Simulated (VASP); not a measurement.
# Au (Fm-3m) in VASP: a series of runs

Aim: see how the results for Au move with the level of theory and the settings. Levels: r2SCAN, r2SCAN50. Tasks: single point.

All numbers are computed with VASP 6.6.1; they aren't measurements. Logs are shortened: lines on timing, memory, paths and dates and some standing lists are left out, and cuts for length are marked.

### Step 1. The cell of the first run

The structure is cubic, space group Fm-3m (No. 225). The conventional cell has a = 4.123 Å, b = 4.123 Å, c = 4.123 Å, α = 90.00°, β = 90.00°, γ = 90.00°. Au (site symmetry m-3m) has 12 Au at 2.92 Å within 3.8 Å.

### Step 2. Single point, r2SCAN

Contents of POSCAR:

```
Au
1.0
    0.0000000000      2.0615012772      2.0615012772
    2.0615012772      0.0000000000      2.0615012772
    2.0615012772      2.0615012772      0.0000000000
Au
1
Direct
    0.0000000000      0.0000000000      0.0000000000
```

Contents of INCAR.step1:

```
PREC     = Accurate       # precision mode
ENCUT    = 550            # plane-wave cutoff, eV
ISMEAR   = -1             # smearing method
SIGMA    = 0.1            # smearing width, eV
LREAL    = F              # projectors in reciprocal space
LASPH    = T              # aspherical terms in the spheres
NELM     = 120            # most SCF steps
NBANDS   = 12             # bands
GGA      = PE             # functional
ALGO     = Normal         # electronic algorithm
EDIFF    = 1E-5           # SCF threshold, eV
LWAVE    = T              # write WAVECAR
LCHARG   = F              # write CHGCAR
GGA_COMPAT= F
```

Contents of INCAR.step2:

```
PREC     = Accurate       # precision mode
ENCUT    = 550            # plane-wave cutoff, eV
EDIFF    = 1E-6           # SCF threshold, eV
ISMEAR   = -1             # smearing method
SIGMA    = 0.1            # smearing width, eV
LREAL    = F              # projectors in reciprocal space
LASPH    = T              # aspherical terms in the spheres
NELM     = 120            # most SCF steps
ALGO     = Normal         # electronic algorithm
ISIF     = 2              # what is computed and relaxed
LWAVE    = F              # write WAVECAR
LCHARG   = F              # write CHGCAR
METAGGA  = R2SCAN         # meta-GGA
LMIXTAU  = T            
NBANDS   = 12             # bands
ISTART   = 1            
GGA_COMPAT= F
```

Contents of KPOINTS:

```
regular mesh
0
Gamma
  22 22 22
```

Potentials or basis: VASP PAW PBE potentials, release 64 (Au).

On the command line:

```bash
$ cat potpaw_PBE.64/Au/POTCAR > POTCAR
$ cp INCAR.step1 INCAR
$ mpirun -np 1 vasp_std > vasp.out
$ cp INCAR.step2 INCAR
$ mpirun -np 1 vasp_std > vasp.out
```

OUTCAR:

```text
PREC = Accurate
   ENCUT = 550
   EDIFF = 1E-6
   ISMEAR = -1
   LREAL = F
   LASPH = T
   NELM = 120
   ISIF = 2
   METAGGA = R2SCAN
   ISTART = 1

 ion  position               nearest neighbor table
   1  0.000  0.000  0.000-

  LATTYP: Found a face centered cubic cell.
 ALAT       =     4.1230025544

  Lattice vectors:

 A1 = (   0.0000000000,   2.0615012772,   2.0615012772)
 A2 = (   2.0615012772,   0.0000000000,   2.0615012772)
 A3 = (   2.0615012772,   2.0615012772,   0.0000000000)

Analysis of symmetry for initial positions (statically):
=====================================================================
 Subroutine PRICEL returns:
 Original cell was already a primitive cell.

 Routine SETGRP: Setting up the symmetry group for a
 face centered cubic supercell.

 Subroutine GETGRP returns: Found 48 space group operations
 (whereof 48 operations were pure point group operations)
 out of a pool of 48 trial point group operations.

The static configuration has the point symmetry O_h .

Analysis of symmetry for dynamics (positions and initial velocities):
=====================================================================
 Subroutine PRICEL returns:
 Original cell was already a primitive cell.

 Routine SETGRP: Setting up the symmetry group for a
 face centered cubic supercell.

 Subroutine GETGRP returns: Found 48 space group operations
 (whereof 48 operations were pure point group operations)
 out of a pool of 48 trial point group operations.

The dynamic configuration has the point symmetry O_h .

 Subroutine INISYM returns: Found 48 space group operations
 (whereof 48 operations are pure point group operations),
 and found     1 'primitive' translations

----------------------------------------------------------------------------------------

                                     Primitive cell

  volume of cell :      17.5219

  direct lattice vectors                    reciprocal lattice vectors
     0.000000000  2.061501277  2.061501277    -0.242541688  0.242541688  0.242541688
     2.061501277  0.000000000  2.061501277     0.242541688 -0.242541688  0.242541688
     2.061501277  2.061501277  0.000000000     0.242541688  0.242541688 -0.242541688

  length of vectors
     2.915403065  2.915403065  2.915403065     0.420094527  0.420094527  0.420094527

  position of ions in fractional coordinates (direct lattice)
     0.000000000  0.000000000  0.000000000
[... 75 lines left out ...]
   NELM   =    120;   NELMIN=  2; NELMDL=  0     # of ELM steps
   EDIFF  = 0.1E-05   stopping-criterion for ELM
   LREAL  =      F    real-space projection
   EDIFFG = 0.1E-04   stopping-criterion for IOM
   NSW    =      0    number of steps for IOM
   IBRION =     -1    ionic relax: 0-MD 1-quasi-New 2-CG
   NFREE  =      0    steps in history (QN), initial steepest desc. (CG)
   ISIF   =      2    stress and relaxation
   ISYM   =      2    0-nonsym 1-usesym 2-fastsym
   POTIM  = 0.5000    time-step for ionic-motion
   TEBEG  =    0.0;   TEEND  =   0.0 temperature during run
   PSTRESS=    0.0 pullay stress
   NELECT =      11.0000    total number of electrons
   NUPDOWN=      -1.0000    fix difference up-down
   EMIN   =  10.00;   EMAX   =-10.00  energy-range for DOS
   EFERMI =   0.00;   METHOD = LEGACY
   ISMEAR =    -1;   SIGMA  =   0.10  broadening in eV -4-tet -1-fermi 0-gaus
   EFERMI_NEDOS =   21; number of points for ismear=-14 and -15
   IALGO  =     38    algorithm
   IMIX   =      4    mixing-type and parameters
     AMIX     =   0.40;   BMIX     =  1.00
     AMIX_MAG =   1.60;   BMIX_MAG =  1.00
  volume/ion in A,a.u.               =      17.52       118.24
  Fermi-wavevector in a.u.,A,eV,Ry     =   1.401777  2.648974 26.735141  1.964977
  Thomas-Fermi vector in A             =   2.524604
   LORBIT       =      0    0 simple, 1 ext, 2 COOP (PROOUT), +10 PAW based schemes
   METAGGA = R2SCAN    functional components
   LHFCALC =     F    Hartree Fock is set to
   AEXX    =    0.0000 exact exchange contribution
   IVDW    =     0    specifies the selected vdW correction
   LEPSILON=     F    determine dielectric tensor
   LRPA    =     F    only Hartree local field effects (RPA)
 non-spin polarized calculation
  energy-cutoff  :      550.00
  volume of cell :       17.52
 maximum number of plane-waves:       533
   NGX = 11   NGY = 11   NGZ = 11

 number of electron      11.0000001 magnetization

 Free energy of the ion-electron system (eV)
  ---------------------------------------------------
  ext. energy  EPLUGINS =         0.00000000
  ---------------------------------------------------
  free energy    TOTEN  =       -50.59975385 eV

  energy without entropy =      -50.59167078  energy(sigma->0) =      -50.59571231

 E-fermi :   8.8860     XC(G=0): -13.4322

 val. band max:        8.8147034066   @ k =   0.5000   0.2273   0.0909
 cond. band min:       8.9084050889   @ k =   0.5000   0.3636   0.1364
 fundamental gap:      0.0937016822
 Fermi energy:         8.8860381214

 k-point     1 :       0.0000    0.0000    0.0000
  band No.  band energies     occupation
      1      -0.9193      2.00000
      2       4.0733      2.00000
      3       4.0733      2.00000
      4       4.0733      2.00000
      5       5.5320      2.00000
      6       5.5320      2.00000
      7      24.2241      0.00000
      8      28.1475      0.00000
      9      28.1475      0.00000
     10      28.1475      0.00000
     11      33.3295      0.00000
     12      37.4900      0.00000
[... 331 lines left out ...]
 k-point    24 :      -0.4545    0.0455    0.0000
  band No.  band energies     occupation
      1       1.5866      2.00000
      2       4.0091      2.00000
      3       4.0741      2.00000
      4       6.4199      2.00000
      5       6.6599      2.00000
      6       8.2969      1.99449
      7      12.2235      0.00000
      8      23.7830      0.00000
      9      26.1579      0.00000
     10      26.6533      0.00000
     11      34.3182      0.00000
     12      34.4012      0.00000

 [... further k-points ...]
[... 5 lines left out ...]
  --------------------------------------------------------------------------------------
  -------------------------------------------------------------------------------------
  Total        0.0525814      0.0525814      0.0525814      0.0000000      0.0000000     -0.0000000
  in kB        4.8079733      4.8079733      4.8079733      0.0000000      0.0000000     -0.0000000
  external PRESSURE =       4.8079733 kB  Pullay stress =       0.0000000 kB

 VOLUME and BASIS-vectors are now :
 -----------------------------------------------------------------------------
  energy-cutoff  :      550.00
  volume of cell :       17.52
      direct lattice vectors                 reciprocal lattice vectors
     0.000000000  2.061501277  2.061501277    -0.242541688  0.242541688  0.242541688
     2.061501277  0.000000000  2.061501277     0.242541688 -0.242541688  0.242541688
     2.061501277  2.061501277  0.000000000     0.242541688  0.242541688 -0.242541688

 POSITION                                       TOTAL-FORCE (eV/Angst)
 -----------------------------------------------------------------------------------
      0.00000      0.00000      0.00000        -0.000000      0.000000     -0.000000
 -----------------------------------------------------------------------------------
    total drift:                               -0.000000      0.000000     -0.000000

  FREE ENERGIE OF THE ION-ELECTRON SYSTEM (eV)
  ---------------------------------------------------
  free  energy   TOTEN  =       -50.5997538450 eV

  energy  without entropy=      -50.5916707811  energy(sigma->0) =      -50.59571231
```

OSZICAR.step1:

```text
N       E                     dE             d eps       ncg     rms          rms(c)
DAV:   1     0.505364874914E+02    0.50536E+02   -0.57406E+03  8136   0.852E+02
DAV:   2    -0.275419886352E+01   -0.53291E+02   -0.50297E+02  9244   0.190E+02
DAV:   3    -0.348375126190E+01   -0.72955E+00   -0.72853E+00  9412   0.214E+01
DAV:   4    -0.348623246965E+01   -0.24812E-02   -0.24811E-02  9524   0.144E+00
DAV:   5    -0.348625105052E+01   -0.18581E-04   -0.18583E-04  9620   0.119E-01    0.861E+00
DAV:   6    -0.323990082610E+01    0.24635E+00   -0.67405E-01  8552   0.662E+00    0.554E+00
DAV:   7    -0.322288780440E+01    0.17013E-01   -0.58894E-02  9412   0.197E+00    0.271E+00
DAV:   8    -0.322088297768E+01    0.20048E-02   -0.14265E-03  8760   0.320E-01    0.250E-01
DAV:   9    -0.322086918884E+01    0.13789E-04   -0.83615E-06  9472   0.258E-02    0.165E-02
DAV:  10    -0.322087495161E+01   -0.57628E-05   -0.28355E-06  5328   0.166E-02
   1 F= -.32208750E+01 E0= -.32164021E+01  d E =-.894562E-02
```

Wall time 3 min (1 thread of Intel Xeon (Emerald Rapids), shared host); peak memory 0.2 GiB.

What came out:

| Item | Value |
| --- | --- |
| Free energy | -50.5998 eV |
| Pressure | 0.5 GPa |
| Band gap on the k mesh | zero (an odd number of electrons rules out a gap without spin polarisation) |

Levels at points of the mesh, in eV from the Fermi level:
| k point | band 2 | band 3 | band 4 | band 5 | band 6 | band 7 | band 8 | band 9 | band 10 | band 11 |
| --- | --- | --- | --- | --- | --- | --- | --- | --- | --- | --- |
| (0.00, 0.00, 0.00) | -4.81 | -4.81 | -4.81 | -3.35 | -3.35 | 15.34 | 19.26 | 19.26 | 19.26 | 24.44 |
| (0.50, 0.00, 0.00) | -4.86 | -4.86 | -2.16 | -2.16 | -0.68 | 3.01 | 14.82 | 17.69 | 17.69 | 25.48 |
| (0.50, 0.50, 0.00) | -6.83 | -2.22 | -1.84 | -1.84 | 1.25 | 5.76 | 10.42 | 10.42 | 17.74 | 20.19 |

Caveat: the PAW data sets were made with another functional, which shifts forces and pressure a little; spin-orbit coupling is left out, which moves the levels of the heavy elements.

### Step 3. Single point, r2SCAN

POSCAR is that of step 2.

Contents of INCAR.step1:

```
ALGO = Normal
EDIFF = 1E-5
ENCUT = 550
GGA = PE
GGA_COMPAT = F
ISMEAR = -1
LASPH = T
LCHARG = F
LREAL = F
LWAVE = T
NBANDS = 12
NELM = 120
PREC = Accurate
SIGMA = 0.1
```

Contents of INCAR.step2:

```
ALGO = Normal
EDIFF = 1E-6
ENCUT = 550
GGA_COMPAT = F
ISIF = 2
ISMEAR = -1
ISTART = 1
LASPH = T
LCHARG = F
LMIXTAU = T
LREAL = F
LWAVE = F
METAGGA = R2SCAN
NBANDS = 12
NELM = 120
PREC = Accurate
SIGMA = 0.1
```

Contents of KPOINTS:

```
k-points
0
Gamma
  13 13 13
```

Potentials or basis: VASP PAW PBE potentials, release 64 (Au).

On the command line:

```bash
$ cat potpaw_PBE.64/Au/POTCAR > POTCAR
$ cp INCAR.step1 INCAR
$ mpirun -np 1 vasp_std > vasp.out
$ cp INCAR.step2 INCAR
$ mpirun -np 1 vasp_std > vasp.out
```

OUTCAR:

```text
EDIFF = 1E-6
   ENCUT = 550
   ISIF = 2
   ISMEAR = -1
   ISTART = 1
   LASPH = T
   LREAL = F
   METAGGA = R2SCAN
   NELM = 120
   PREC = Accurate

 ion  position               nearest neighbor table
   1  0.000  0.000  0.000-

  LATTYP: Found a face centered cubic cell.
 ALAT       =     4.1230025544

  Lattice vectors:

 A1 = (   0.0000000000,   2.0615012772,   2.0615012772)
 A2 = (   2.0615012772,   0.0000000000,   2.0615012772)
 A3 = (   2.0615012772,   2.0615012772,   0.0000000000)
[... 528 lines left out ...]
      3       4.5664      2.00000
      4       4.6389      2.00000
      5       6.7532      2.00000
      6       8.5566      1.97598
      7      14.2526      0.00000
      8      23.6731      0.00000
      9      24.6712      0.00000
     10      25.6291      0.00000
     11      34.6446      0.00000
     12      35.4062      0.00000

 [... further k-points ...]
[... 5 lines left out ...]
  --------------------------------------------------------------------------------------
  -------------------------------------------------------------------------------------
  Total        0.0340244      0.0340244      0.0340244     -0.0000000      0.0000000     -0.0000000
  in kB        3.1111471      3.1111471      3.1111471     -0.0000000      0.0000000     -0.0000000
  external PRESSURE =       3.1111471 kB  Pullay stress =       0.0000000 kB

 VOLUME and BASIS-vectors are now :
 -----------------------------------------------------------------------------
  energy-cutoff  :      550.00
  volume of cell :       17.52
      direct lattice vectors                 reciprocal lattice vectors
     0.000000000  2.061501277  2.061501277    -0.242541688  0.242541688  0.242541688
     2.061501277  0.000000000  2.061501277     0.242541688 -0.242541688  0.242541688
     2.061501277  2.061501277  0.000000000     0.242541688  0.242541688 -0.242541688

 POSITION                                       TOTAL-FORCE (eV/Angst)
 -----------------------------------------------------------------------------------
      0.00000      0.00000      0.00000         0.000000      0.000000     -0.000000
 -----------------------------------------------------------------------------------
    total drift:                               -0.000000      0.000000      0.000000

  FREE ENERGIE OF THE ION-ELECTRON SYSTEM (eV)
  ---------------------------------------------------
  free  energy   TOTEN  =       -50.6003282611 eV

  energy  without entropy=      -50.5908500706  energy(sigma->0) =      -50.59558917
```

OSZICAR.step1:

```text
N       E                     dE             d eps       ncg     rms          rms(c)
DAV:   1     0.517779972086E+02    0.51778E+02   -0.57353E+03  2064   0.852E+02
DAV:   2    -0.273641278720E+01   -0.54514E+02   -0.51402E+02  2380   0.192E+02
DAV:   3    -0.348672087120E+01   -0.75031E+00   -0.74965E+00  2420   0.216E+01
DAV:   4    -0.348926861920E+01   -0.25477E-02   -0.25476E-02  2444   0.146E+00
DAV:   5    -0.348928764591E+01   -0.19027E-04   -0.19028E-04  2464   0.120E-01    0.859E+00
DAV:   6    -0.324127290295E+01    0.24801E+00   -0.67656E-01  2192   0.664E+00    0.553E+00
DAV:   7    -0.322404782128E+01    0.17225E-01   -0.60440E-02  2376   0.200E+00    0.270E+00
DAV:   8    -0.322203416852E+01    0.20137E-02   -0.14847E-03  2256   0.326E-01    0.257E-01
DAV:   9    -0.322201867068E+01    0.15498E-04   -0.98031E-06  2408   0.278E-02    0.141E-02
DAV:  10    -0.322202451078E+01   -0.58401E-05   -0.28514E-06  1376   0.166E-02
   1 F= -.32220245E+01 E0= -.32174133E+01  d E =-.922240E-02
```

It took 51 s on 1 thread of Intel Xeon 8481C, shared host; peak memory 0.16 GiB.

Results:

| Quantity | Value |
| --- | --- |
| Free energy | -50.6003 eV |
| Pressure | 0.3 GPa |
| Band gap on the k mesh | zero (an odd number of electrons rules out a gap without spin polarisation) |

Caveat: the PAW data sets were made with another functional, which shifts forces and pressure a little; spin-orbit coupling is left out, which moves the levels of the heavy elements.

### Step 4. Single point, r2SCAN50

Contents of POSCAR:

```
Au
1.0
    0.0000000000      2.0615246515      2.0615246515
    2.0615246515      0.0000000000      2.0615246515
    2.0615246515      2.0615246515      0.0000000000
Au
1
Direct
    0.0000000000      0.0000000000      0.0000000000
```

Contents of INCAR.step1:

```
PREC = Accurate ; ENCUT = 440
EDIFF = 1E-5 ; ISMEAR = -1
SIGMA = 0.1 ; LREAL = F
LASPH = T ; NELM = 120
ALGO = Normal ; ISIF = 2
LWAVE = T ; LCHARG = F
NBANDS = 12 ; GGA = PE
GGA_COMPAT = F
```

Contents of INCAR.step2:

```
PREC = Accurate ; ENCUT = 440
EDIFF = 1E-6 ; ISMEAR = -1
SIGMA = 0.1 ; LREAL = F
LASPH = T ; NELM = 120
ALGO = Normal ; ISIF = 2
LWAVE = F ; LCHARG = F
METAGGA = R2SCAN ; LHFCALC = T
AEXX = 0.5 ; LMIXTAU = T
PRECFOCK = Normal ; NBANDS = 12
ISTART = 1 ; GGA_COMPAT = F
```

Contents of KPOINTS:

```
Automatic mesh
0
Gamma
  7 7 7
```

On the command line:

```bash
$ cat potpaw_PBE.64/Au/POTCAR > POTCAR
$ cp INCAR.step1 INCAR
$ mpirun -np 1 vasp_std > vasp.out
$ cp INCAR.step2 INCAR
$ mpirun -np 1 vasp_std > vasp.out
```

Wall time 11 min (1 thread of Oxide Virtual Turin-like, shared host); peak memory 0.11 GiB.

The run converged. Its results:

```
Free energy            : -28.6219 eV
Pressure               : -1.9 GPa
Band gap on the k mesh : zero (an odd number of electrons rules out a gap without spin polarisation)
```

Levels at points of the mesh, in eV from the Fermi level:
```
           k point  band 4  band 5  band 6  band 7  band 8  band 9
(0.00, 0.00, 0.00)   -7.72   -6.16   -6.16   17.63   21.89   21.89
```

Caveat: the k points lie up to 0.38 Å⁻¹ apart, too coarse for converged energies and pressures of a metal; the PAW data sets were made with another functional, which shifts forces and pressure a little; spin-orbit coupling is left out, which moves the levels of the heavy elements.

### Step 5. The runs side by side

| level | k mesh | cutoff (eV) | grid for exact exchange (PRECFOCK) | share of exact exchange | gap on the mesh (eV) | pressure (GPa) |
| --- | --- | --- | --- | --- | --- | --- |
| r2SCAN | 22 × 22 × 22 | 550 | - | - | none | 0.5 |
| r2SCAN | 13 × 13 × 13 | 550 | - | - | none | 0.3 |
| r2SCAN50 | 7 × 7 × 7 | 440 | Normal | 0.5 | none | -1.9 |

Alike in all rows: task single point; potentials or basis VASP PAW PBE potentials, release 64 (Au); no spin polarisation; cell a = 2.915 Å, angles 60.0°, 1 atom; smearing fermi-dirac 0.1 eV.

Caveats: some runs use coarse meshes; the PAW data sets were made with another functional, which shifts forces and pressure a little; spin-orbit coupling is left out, which moves the levels of the heavy elements.

Absolute energies hang on the potentials; compare differences alone.

The gap in the log of VASP goes by the Fermi energy; the results here count the filled bands.